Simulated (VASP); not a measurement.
# Sn3Te (Pm-3m) in VASP: single point with LDA

Aim: the single point of Sn3Te with LDA.

Everything below comes from runs of VASP 6.6.1. Logs are shortened: lines on timing, memory, paths and dates and some standing lists are left out, and cuts for length are marked.

### 1 The cell of the first run

Symmetry: Pm-3m, No. 221, cubic system. Conventional cell: a = 4.757 Å, b = 4.757 Å, c = 4.757 Å, α = 90.00°, β = 90.00°, γ = 90.00°. Te (site symmetry m-3m) has 12 Sn at 3.36 Å within 4.4 Å. Sn (site symmetry 4/mmm) has 4 Te at 3.36 Å and 8 Sn at 3.36 Å within 4.4 Å.

### 2 Single point, LDA

The input, INCAR:

```
SYSTEM = Sn3Te
PREC = Accurate
ENCUT = 500
EDIFF = 1E-6
ISMEAR = 1
SIGMA = 0.05
LREAL = .FALSE.
LASPH = .TRUE.
NELM = 120
ALGO = Normal
ISIF = 2
LWAVE = .FALSE.
LCHARG = .TRUE.
LELF = .TRUE.
LVHAR = .TRUE.
NBANDS = 32
GGA_COMPAT = .FALSE.
```

The input, KPOINTS:

```
Automatic mesh
0
G
  5 5 5
  0 0 0
```

The input, POSCAR:

```
Sn3Te
1.0
    4.7573624815      0.0000000000      0.0000000000
    0.0000000000      4.7573624815      0.0000000000
    0.0000000000      0.0000000000      4.7573624815
Te Sn
1 3
Direct
    0.0000000000      0.0000000000      0.0000000000
    0.0000000000      0.5000000000      0.5000000000
    0.5000000000      0.0000000000      0.5000000000
    0.5000000000      0.5000000000      0.0000000000
```

Potentials or basis: VASP PAW LDA potentials, release 64 (Te, Sn_d).

Launch:

```
> cat potpaw_LDA.64/Te/POTCAR potpaw_LDA.64/Sn_d/POTCAR > POTCAR
> mpirun -np 1 vasp_std > vasp.out
```

OUTCAR:

```text
SYSTEM = Sn3Te
   PREC = Accurate
   ENCUT = 500
   EDIFF = 1E-6
   ISMEAR = 1
   LREAL = .FALSE.
   LASPH = .TRUE.
   NELM = 120
   ISIF = 2

 ion  position               nearest neighbor table
   1  0.000  0.000  0.000-   2 3.36   3 3.36   4 3.36   2 3.36   3 3.36   2 3.36   4 3.36   2 3.36
                             3 3.36   4 3.36   3 3.36   4 3.36
   2  0.000  0.500  0.500-   1 3.36   3 3.36   4 3.36   1 3.36   4 3.36   1 3.36   3 3.36   1 3.36
                             3 3.36   4 3.36   4 3.36   3 3.36
   3  0.500  0.000  0.500-   1 3.36   2 3.36   4 3.36   1 3.36   4 3.36   2 3.36   4 3.36   4 3.36
                             1 3.36   2 3.36   1 3.36   2 3.36
   4  0.500  0.500  0.000-   1 3.36   2 3.36   3 3.36   2 3.36   3 3.36   1 3.36   3 3.36   3 3.36
                             1 3.36   2 3.36   2 3.36   1 3.36

  LATTYP: Found a simple cubic cell.
 ALAT       =     4.7573624815

  Lattice vectors:

 A1 = (   4.7573624815,   0.0000000000,   0.0000000000)
 A2 = (   0.0000000000,   4.7573624815,   0.0000000000)
 A3 = (   0.0000000000,   0.0000000000,   4.7573624815)

Analysis of symmetry for initial positions (statically):
=====================================================================
 Subroutine PRICEL returns:
 Original cell was already a primitive cell.

 Routine SETGRP: Setting up the symmetry group for a
 simple cubic supercell.

 Subroutine GETGRP returns: Found 48 space group operations
 (whereof 48 operations were pure point group operations)
 out of a pool of 48 trial point group operations.

The static configuration has the point symmetry O_h .

Analysis of symmetry for dynamics (positions and initial velocities):
=====================================================================
 Subroutine PRICEL returns:
 Original cell was already a primitive cell.

 Routine SETGRP: Setting up the symmetry group for a
 simple cubic supercell.

 Subroutine GETGRP returns: Found 48 space group operations
 (whereof 48 operations were pure point group operations)
 out of a pool of 48 trial point group operations.

The dynamic configuration has the point symmetry O_h .

 Subroutine INISYM returns: Found 48 space group operations
 (whereof 48 operations are pure point group operations),
 and found     1 'primitive' translations

----------------------------------------------------------------------------------------

                                     Primitive cell

  volume of cell :     107.6710

  direct lattice vectors                    reciprocal lattice vectors
     4.757362482  0.000000000  0.000000000     0.210200506  0.000000000  0.000000000
     0.000000000  4.757362482  0.000000000     0.000000000  0.210200506  0.000000000
     0.000000000  0.000000000  4.757362482     0.000000000  0.000000000  0.210200506

  length of vectors
     4.757362482  4.757362482  4.757362482     0.210200506  0.210200506  0.210200506

  position of ions in fractional coordinates (direct lattice)
     0.000000000  0.000000000  0.000000000
     0.000000000  0.500000000  0.500000000
     0.500000000  0.000000000  0.500000000
     0.500000000  0.500000000  0.000000000

  ion indices of the primitive-cell ions
   primitive index   ion index
                 1           1
                 2           2
                 3           3
                 4           4

----------------------------------------------------------------------------------------

 KPOINTS: Automatic mesh

Automatic generation of k-mesh.
 Grid dimensions read from file:
 generate k-points for:    5    5    5

 Generating k-lattice:

  Cartesian coordinates                     Fractional coordinates (reciprocal lattice)
     0.042040101  0.000000000  0.000000000     0.200000000  0.000000000  0.000000000
     0.000000000  0.042040101  0.000000000     0.000000000  0.200000000  0.000000000
     0.000000000  0.000000000  0.042040101     0.000000000  0.000000000  0.200000000

  Length of vectors
     0.042040101  0.042040101  0.042040101

  Shift w.r.t. Gamma in fractional coordinates (k-lattice)
     0.000000000  0.000000000  0.000000000

 Subroutine IBZKPT returns following result:
 ===========================================

 Found     10 irreducible k-points:

 Following reciprocal coordinates:
            Coordinates               Weight
  0.000000  0.000000  0.000000      1.000000
  0.200000  0.000000  0.000000      6.000000
  0.400000  0.000000  0.000000      6.000000
  0.200000  0.200000  0.000000     12.000000
  0.400000  0.200000  0.000000     24.000000
  0.400000  0.400000  0.000000     12.000000
  0.200000  0.200000  0.200000      8.000000
  0.400000  0.200000  0.200000     24.000000
  0.400000  0.400000  0.200000     24.000000
  0.400000  0.400000  0.400000      8.000000
   k-points           NKPTS =     10   k-points in BZ     NKDIM =     10   number of bands    NBANDS=     32
   number of dos      NEDOS =    301   number of ions     NIONS =      4
   total plane-waves  NPLWV =  46656
   dimension x,y,z NGX =    36 NGY =   36 NGZ =   36
   dimension x,y,z NGXF=    72 NGYF=   72 NGZF=   72
   ions per type =               1   3
   NGX,Y,Z   is equivalent  to a cutoff of  12.58, 12.58, 12.58 a.u.
   NGXF,Y,Z  is equivalent  to a cutoff of  25.16, 25.16, 25.16 a.u.
 SYSTEM =  Sn3Te
   PREC   = accura    normal or accurate (medium, high low for compatibility)
   ISTART =      0    job   : 0-new  1-cont  2-samecut
   ICHARG =      2    charge: 1-file 2-atom 10-const
   ISPIN  =      1    spin polarized calculation?
   LNONCOLLINEAR =      F non collinear calculations
   LSORBIT =      F    spin-orbit coupling
   LASPH  =      T    aspherical Exc in radial PAW
   ENCUT  =  500.0 eV  36.75 Ry    6.06 a.u.   8.67  8.67  8.67*2*pi/ulx,y,z
   NELM   =    120;   NELMIN=  2; NELMDL= -5     # of ELM steps
   EDIFF  = 0.1E-05   stopping-criterion for ELM
   LREAL  =      F    real-space projection
   EDIFFG = 0.1E-04   stopping-criterion for IOM
   NSW    =      0    number of steps for IOM
   IBRION =     -1    ionic relax: 0-MD 1-quasi-New 2-CG
   NFREE  =      0    steps in history (QN), initial steepest desc. (CG)
   ISIF   =      2    stress and relaxation
   ISYM   =      2    0-nonsym 1-usesym 2-fastsym
   POTIM  = 0.5000    time-step for ionic-motion
   TEBEG  =    0.0;   TEEND  =   0.0 temperature during run
   PSTRESS=    0.0 pullay stress
   NELECT =      48.0000    total number of electrons
   NUPDOWN=      -1.0000    fix difference up-down
   EMIN   =  10.00;   EMAX   =-10.00  energy-range for DOS
   EFERMI =   0.00;   METHOD = LEGACY
   ISMEAR =     1;   SIGMA  =   0.05  broadening in eV -4-tet -1-fermi 0-gaus
   EFERMI_NEDOS =   21; number of points for ismear=-14 and -15
   IALGO  =     38    algorithm
   IMIX   =      4    mixing-type and parameters
     AMIX     =   0.40;   BMIX     =  1.00
     AMIX_MAG =   1.60;   BMIX_MAG =  1.00
  volume/ion in A,a.u.               =      26.92       181.65
  Fermi-wavevector in a.u.,A,eV,Ry     =   1.250611  2.363313 21.279900  1.564029
  Thomas-Fermi vector in A             =   2.384597
   LORBIT       =      0    0 simple, 1 ext, 2 COOP (PROOUT), +10 PAW based schemes
   GGA     = CA    functional components
   LHFCALC =     F    Hartree Fock is set to
   AEXX    =    0.0000 exact exchange contribution
   IVDW    =     0    specifies the selected vdW correction
   LEPSILON=     F    determine dielectric tensor
   LRPA    =     F    only Hartree local field effects (RPA)
 non-spin polarized calculation
 Methfessel and Paxton  Order N= 1 SIGMA  =   0.05
  energy-cutoff  :      500.00
  volume of cell :      107.67
 maximum number of plane-waves:      2777
 NGX is ok and might be reduce to    36

 number of electron      48.0000014 magnetization

 Free energy of the ion-electron system (eV)
  ---------------------------------------------------
  ext. energy  EPLUGINS =         0.00000000
  ---------------------------------------------------
  free energy    TOTEN  =       -16.83193110 eV

  energy without entropy =      -16.82953414  energy(sigma->0) =      -16.83113211

 E-fermi :   8.1851     XC(G=0): -10.5953

 val. band max:        8.1543538387   @ k =   0.4000   0.4000   0.0000
 cond. band min:       8.2005172852   @ k =   0.2000   0.2000   0.2000
 fundamental gap:      0.0461634465
 Fermi energy:         8.1851090507

 k-point     1 :       0.0000    0.0000    0.0000
  band No.  band energies     occupation
      1     -13.3879      2.00000
      2     -13.3879      2.00000
      3     -13.3879      2.00000
      4     -13.3516      2.00000
      5     -13.3516      2.00000
      6     -13.3449      2.00000
[... 24 lines left out ...]
     31      13.2020      0.00000
     32      13.5419      0.00000

 k-point     2 :       0.2000    0.0000    0.0000
  band No.  band energies     occupation
      1     -13.3841      2.00000
      2     -13.3683      2.00000
      3     -13.3683      2.00000
      4     -13.3503      2.00000
      5     -13.3400      2.00000
      6     -13.3314      2.00000
[... 24 lines left out ...]
     31      13.8064      0.00000
     32      13.8717      0.00000

 k-point     3 :       0.4000    0.0000    0.0000
  band No.  band energies     occupation
      1     -13.3771      2.00000
      2     -13.3483      2.00000
      3     -13.3245      2.00000
      4     -13.3245      2.00000
      5     -13.3139      2.00000
      6     -13.3010      2.00000
[... 24 lines left out ...]
     31      12.3436      0.00000
     32      14.2925      0.00000

 k-point     4 :       0.2000    0.2000    0.0000
  band No.  band energies     occupation
      1     -13.3700      2.00000
      2     -13.3636      2.00000
      3     -13.3588      2.00000
      4     -13.3440      2.00000
      5     -13.3277      2.00000
      6     -13.3179      2.00000
[... 164 lines left out ...]
     31      13.1143      0.00000
     32      14.9199      0.00000

 k-point     9 :       0.4000    0.4000    0.2000
  band No.  band energies     occupation
      1     -13.3506      2.00000
      2     -13.3469      2.00000
      3     -13.3448      2.00000
      4     -13.3225      2.00000
      5     -13.3175      2.00000
      6     -13.2933      2.00000
[... 24 lines left out ...]
     31      13.8897      0.00000
     32      15.3297      0.00000

 k-point    10 :       0.4000    0.4000    0.4000
  band No.  band energies     occupation
      1     -13.3657      2.00000
      2     -13.3496      2.00000
      3     -13.3496      2.00000
      4     -13.3357      2.00000
      5     -13.3252      2.00000
      6     -13.3098      2.00000
[... 24 lines left out ...]
     31      13.7157      0.00000
     32      16.2109      0.00000

------------------------ aborting loop because EDIFF is reached ----------------------------------------

  FORCE on cell =-STRESS in cart. coord.  units (eV):
  Direction    XX          YY          ZZ          XY          YZ          ZX
  --------------------------------------------------------------------------------------
  -------------------------------------------------------------------------------------
  Total       -0.0523330     -0.0523330     -0.0523330      0.0000000     -0.0000000      0.0000000
  in kB       -0.7787316     -0.7787316     -0.7787316      0.0000000     -0.0000000      0.0000000
  external PRESSURE =      -0.7787316 kB  Pullay stress =       0.0000000 kB

 VOLUME and BASIS-vectors are now :
 -----------------------------------------------------------------------------
  energy-cutoff  :      500.00
  volume of cell :      107.67
      direct lattice vectors                 reciprocal lattice vectors
     4.757362482  0.000000000  0.000000000     0.210200506  0.000000000  0.000000000
     0.000000000  4.757362482  0.000000000     0.000000000  0.210200506  0.000000000
     0.000000000  0.000000000  4.757362482     0.000000000  0.000000000  0.210200506

 POSITION                                       TOTAL-FORCE (eV/Angst)
 -----------------------------------------------------------------------------------
      0.00000      0.00000      0.00000         0.000000      0.000000      0.000000
      0.00000      2.37868      2.37868         0.000000      0.000000      0.000000
      2.37868      0.00000      2.37868         0.000000      0.000000      0.000000
      2.37868      2.37868      0.00000         0.000000      0.000000      0.000000
 -----------------------------------------------------------------------------------
    total drift:                                0.000000      0.000000      0.000000

  FREE ENERGIE OF THE ION-ELECTRON SYSTEM (eV)
  ---------------------------------------------------
  free  energy   TOTEN  =       -16.8319310986 eV

  energy  without entropy=      -16.8295341374  energy(sigma->0) =      -16.83113211
```

Run time: 20 s. Hardware: 1 thread of Intel Xeon (Emerald Rapids), shared host; peak memory 0.18 GiB.

What came out:

```
Free energy            : -16.8319 eV
Pressure               : -0.1 GPa
Band gap on the k mesh : zero (bands 24 and 25 overlap by 2.31 eV)
```

Caveat: spin-orbit coupling is left out, which moves the levels of the heavy elements.

The gap in the log of VASP goes by the Fermi energy; the results here count the filled bands.